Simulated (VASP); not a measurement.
# WC in VASP: further runs

The runs below take WC through single point, with PBE.

Program: VASP 6.6.1. These are calculated values, not measurements. Logs are shortened: lines on timing, memory, paths and dates and some standing lists are left out, and cuts for length are marked.

**1. The cell of the first run**

The typed cell holds 2 atoms: a = 2.729 Å, b = 2.729 Å, c = 2.722 Å, α = 90.00°, β = 90.00°, γ = 90.00°.

The cell was generated, and may not be a known phase.

**2. Single point, PBE**

INCAR

```
SYSTEM = WC
PREC = Accurate ; ENCUT = 1300
EDIFF = 1E-6 ; ISMEAR = 0
SIGMA = 0.2 ; LREAL = .False.
LASPH = .True. ; NELM = 120
ALGO = Normal ; ISIF = 2
LWAVE = .False. ; LCHARG = .False.
GGA = PE ; NBANDS = 16
GGA_COMPAT = .False.
```

KPOINTS

```
Automatic mesh
0
Gamma
  7 7 5
  0 0 0
```

POSCAR

```
WC
1.0
    2.7292169109      0.0000000000      0.0000000000
    0.0000000000      2.7292169109      0.0000000000
    0.0000000000      0.0000000000      2.7218475214
W C
1 1
Direct
    0.5000000000      0.5000000000      0.5000000000
    0.0000000000      0.0000000000      0.0000000000
```

Potentials or basis: VASP PAW PBE potentials, release 64 (W_sv, C_h).

On the command line:

```
> cat potpaw_PBE.64/W_sv/POTCAR potpaw_PBE.64/C_h/POTCAR > POTCAR
> mpirun -np 1 vasp_std > vasp.out
```

OUTCAR:

```text
SYSTEM = WC
   PREC = Accurate
   ENCUT = 1300
   EDIFF = 1E-6
   ISMEAR = 0
   LREAL = .False.
   LASPH = .True.
   NELM = 120
   ISIF = 2
   GGA = PE

 ion  position               nearest neighbor table
   1  0.500  0.500  0.500-   2 2.36   2 2.36   2 2.36   2 2.36   2 2.36   2 2.36   2 2.36   2 2.36

   2  0.000  0.000  0.000-   1 2.36   1 2.36   1 2.36   1 2.36   1 2.36   1 2.36   1 2.36   1 2.36

  LATTYP: Found a simple tetragonal cell.
 ALAT       =     2.7292169109
 C/A-ratio  =     0.9972998154

  Lattice vectors:

 A1 = (   2.7292169109,   0.0000000000,   0.0000000000)
 A2 = (   0.0000000000,   2.7292169109,   0.0000000000)
 A3 = (   0.0000000000,   0.0000000000,   2.7218475214)

Analysis of symmetry for initial positions (statically):
=====================================================================
 Subroutine PRICEL returns:
 Original cell was already a primitive cell.

 Routine SETGRP: Setting up the symmetry group for a
 simple tetragonal supercell.

 Subroutine GETGRP returns: Found 16 space group operations
 (whereof 16 operations were pure point group operations)
 out of a pool of 16 trial point group operations.

The static configuration has the point symmetry D_4h.

Analysis of symmetry for dynamics (positions and initial velocities):
=====================================================================
 Subroutine PRICEL returns:
 Original cell was already a primitive cell.

 Routine SETGRP: Setting up the symmetry group for a
 simple tetragonal supercell.

 Subroutine GETGRP returns: Found 16 space group operations
 (whereof 16 operations were pure point group operations)
 out of a pool of 16 trial point group operations.

The dynamic configuration has the point symmetry D_4h.

 Subroutine INISYM returns: Found 16 space group operations
 (whereof 16 operations are pure point group operations),
 and found     1 'primitive' translations

----------------------------------------------------------------------------------------

                                     Primitive cell

  volume of cell :      20.2740

  direct lattice vectors                    reciprocal lattice vectors
     2.729216911  0.000000000  0.000000000     0.366405468  0.000000000  0.000000000
     0.000000000  2.729216911  0.000000000     0.000000000  0.366405468  0.000000000
     0.000000000  0.000000000  2.721847521     0.000000000  0.000000000  0.367397509

  length of vectors
     2.729216911  2.729216911  2.721847521     0.366405468  0.366405468  0.367397509

  position of ions in fractional coordinates (direct lattice)
[... 74 lines left out ...]
   LNONCOLLINEAR =      F non collinear calculations
   LSORBIT =      F    spin-orbit coupling
   LASPH  =      T    aspherical Exc in radial PAW
   ENCUT  = 1300.0 eV  95.55 Ry    9.77 a.u.   8.02  8.02  8.00*2*pi/ulx,y,z
   NELM   =    120;   NELMIN=  2; NELMDL= -5     # of ELM steps
   EDIFF  = 0.1E-05   stopping-criterion for ELM
   LREAL  =      F    real-space projection
[... 7 lines left out ...]
   TEBEG  =    0.0;   TEEND  =   0.0 temperature during run
   PSTRESS=    0.0 pullay stress
   NELECT =      18.0000    total number of electrons
   NUPDOWN=      -1.0000    fix difference up-down
   EMIN   =  10.00;   EMAX   =-10.00  energy-range for DOS
   EFERMI =   0.00;   METHOD = LEGACY
   ISMEAR =     0;   SIGMA  =   0.20  broadening in eV -4-tet -1-fermi 0-gaus
   EFERMI_NEDOS =   21; number of points for ismear=-14 and -15
   IALGO  =     38    algorithm
   IMIX   =      4    mixing-type and parameters
     AMIX     =   0.40;   BMIX     =  1.00
     AMIX_MAG =   1.60;   BMIX_MAG =  1.00
  volume/ion in A,a.u.               =      10.14        68.41
  Fermi-wavevector in a.u.,A,eV,Ry     =   1.573448  2.973385 33.684464  2.475738
  Thomas-Fermi vector in A             =   2.674731
   LORBIT       =      0    0 simple, 1 ext, 2 COOP (PROOUT), +10 PAW based schemes
   GGA     = PE    functional components
   LHFCALC =     F    Hartree Fock is set to
   AEXX    =    0.0000 exact exchange contribution
   IVDW    =     0    specifies the selected vdW correction
   LEPSILON=     F    determine dielectric tensor
   LRPA    =     F    only Hartree local field effects (RPA)
 non-spin polarized calculation
 Gauss-broadening in eV      SIGMA  =   0.20
  energy-cutoff  :     1300.00
  volume of cell :       20.27
 maximum number of plane-waves:      2187
   NGX = 17   NGY = 17   NGZ = 17

 number of electron      18.0000000 magnetization

 Free energy of the ion-electron system (eV)
  ---------------------------------------------------
  ext. energy  EPLUGINS =         0.00000000
  ---------------------------------------------------
  free energy    TOTEN  =       -20.65013054 eV

  energy without entropy =      -20.62850643  energy(sigma->0) =      -20.63931848

 E-fermi :  12.5536     XC(G=0): -14.0599

 val. band max:       12.5360486795   @ k =   0.0000   0.0000   0.2000
 cond. band min:      12.6377251384   @ k =   0.2857   0.1429   0.2000
 fundamental gap:      0.1016764589
 Fermi energy:        12.5535891726

 k-point     1 :       0.0000    0.0000    0.0000
  band No.  band energies     occupation
      1     -62.1842      2.00000
      2     -25.9951      2.00000
      3     -25.9951      2.00000
      4     -25.9636      2.00000
      5      -2.7119      2.00000
      6       7.5034      2.00000
[... 433 lines left out ...]
      3     -26.7436      2.00000
      4     -25.8247      2.00000
      5       0.5402      2.00000
      6       6.7007      2.00000
[... 8 lines left out ...]
     15      27.5913      0.00000
     16      28.6081      0.00000

 [... further k-points ...]

------------------------ aborting loop because EDIFF is reached ----------------------------------------

  FORCE on cell =-STRESS in cart. coord.  units (eV):
  Direction    XX          YY          ZZ          XY          YZ          ZX
  --------------------------------------------------------------------------------------
  -------------------------------------------------------------------------------------
  Total        0.1311680      0.1311680      0.1189653      0.0000000      0.0000000      0.0000000
  in kB       10.3657022     10.3657022      9.4013662      0.0000000      0.0000000      0.0000000
  external PRESSURE =      10.0442569 kB  Pullay stress =       0.0000000 kB

 VOLUME and BASIS-vectors are now :
 -----------------------------------------------------------------------------
  energy-cutoff  :     1300.00
  volume of cell :       20.27
      direct lattice vectors                 reciprocal lattice vectors
     2.729216911  0.000000000  0.000000000     0.366405468  0.000000000  0.000000000
     0.000000000  2.729216911  0.000000000     0.000000000  0.366405468  0.000000000
     0.000000000  0.000000000  2.721847521     0.000000000  0.000000000  0.367397509

 POSITION                                       TOTAL-FORCE (eV/Angst)
 -----------------------------------------------------------------------------------
      1.36461      1.36461      1.36092         0.000000      0.000000      0.000000
      0.00000      0.00000      0.00000         0.000000      0.000000      0.000000
 -----------------------------------------------------------------------------------
    total drift:                                0.000000     -0.000000     -0.000000

  FREE ENERGIE OF THE ION-ELECTRON SYSTEM (eV)
  ---------------------------------------------------
  free  energy   TOTEN  =       -20.6501305388 eV

  energy  without entropy=      -20.6285064253  energy(sigma->0) =      -20.63931848
```

stdout:

```text
POSCAR found type information on POSCAR W C
 POSCAR found :  2 types and       2 ions
 scaLAPACK will be used
 LDA part: xc-table for (Slater+PW92), standard interpolation
 POSCAR, INCAR and KPOINTS ok, starting setup
 FFT: planning ... GRIDC
 FFT: planning ... GRID_SOFT
 FFT: planning ... GRID
 WAVECAR not read
 entering main loop
```

It took 12 s on 1 thread of Intel Xeon Platinum 8488C (Sapphire Rapids), shared host; peak memory 0.2 GiB.

Results:

| Item | Value |
| --- | --- |
| Free energy | -20.6501 eV |
| Pressure | 1.0 GPa |
| Band gap on the k mesh | zero (bands 9 and 10 overlap by 3.74 eV) |

Stress tensor (GPa, compression positive):
```
1.04 0.00 0.00
0.00 1.04 0.00
0.00 0.00 0.94
```

Caveat: the k points lie up to 0.46 Å⁻¹ apart, too coarse for converged energies and pressures of a metal; spin-orbit coupling is left out, which moves the levels of the heavy elements.

**3. Single point, PBE**

INCAR

```
  PREC = Accurate
  ENCUT = 1300
  EDIFF = 1E-6
  ISMEAR = 0
  SIGMA = 0.2
  LREAL = F
  LASPH = T
  NELM = 120
  ALGO = Normal
  ISIF = 2
  LWAVE = F
  LCHARG = F
  GGA = PE
  NBANDS = 26
  GGA_COMPAT = F
```

KPOINTS

```
regular mesh
0
Gamma
  5 5 7
```

POSCAR

```
WC
1.0
    2.7241650210     -2.7225325218      0.0000000000
    2.7241650210      2.7225325218      0.0000000000
    0.0000000000      0.0000000000      2.7326030950
W C
2 2
Direct
    0.2497363754      0.2497363754      0.0000000000
    0.7502636246      0.7502636246      0.0000000000
    0.2495774699      0.7504225301      0.5000000000
    0.7504225301      0.2495774699      0.5000000000
```

Potentials or basis: VASP PAW PBE potentials, release 64 (W_sv, C_h).

On the command line:

```
> cat potpaw_PBE.64/W_sv/POTCAR potpaw_PBE.64/C_h/POTCAR > POTCAR
> mpirun -np 1 vasp_std > vasp.out
```

Run time: 2.2 min. Hardware: 1 thread of AMD EPYC 7R13 (Zen 3), shared host; peak memory 0.3 GiB.

Results (log left out):

```
Free energy            : -41.2285 eV
Pressure               : 1.3 GPa
Largest force          : 0.008 eV/Å
Band gap on the k mesh : zero (bands 18 and 19 overlap by 4.03 eV)
```

Forces on the atoms (eV/Å):
```
W    0.008  0.000  0.000
W   -0.008  0.000  0.000
C    0.000 -0.002  0.000
C    0.000  0.002  0.000
```

Stress tensor (GPa, compression positive):
```
1.34 0.00 0.00
0.00 1.77 0.00
0.00 0.00 0.92
```

Levels at points of the mesh, in eV from the Fermi level:
| k point | band 14 | band 15 | band 16 | band 17 | band 18 | band 19 | band 20 | band 21 | band 22 | band 23 |
| --- | --- | --- | --- | --- | --- | --- | --- | --- | --- | --- |
| (0.00, 0.00, 0.00) | -4.46 | -4.08 | -0.07 | -0.07 | 0.02 | 0.08 | 0.09 | 1.19 | 2.85 | 2.86 |

Caveat: spin-orbit coupling is left out, which moves the levels of the heavy elements.

The gap in the log of VASP goes by the Fermi energy; the results here count the filled bands.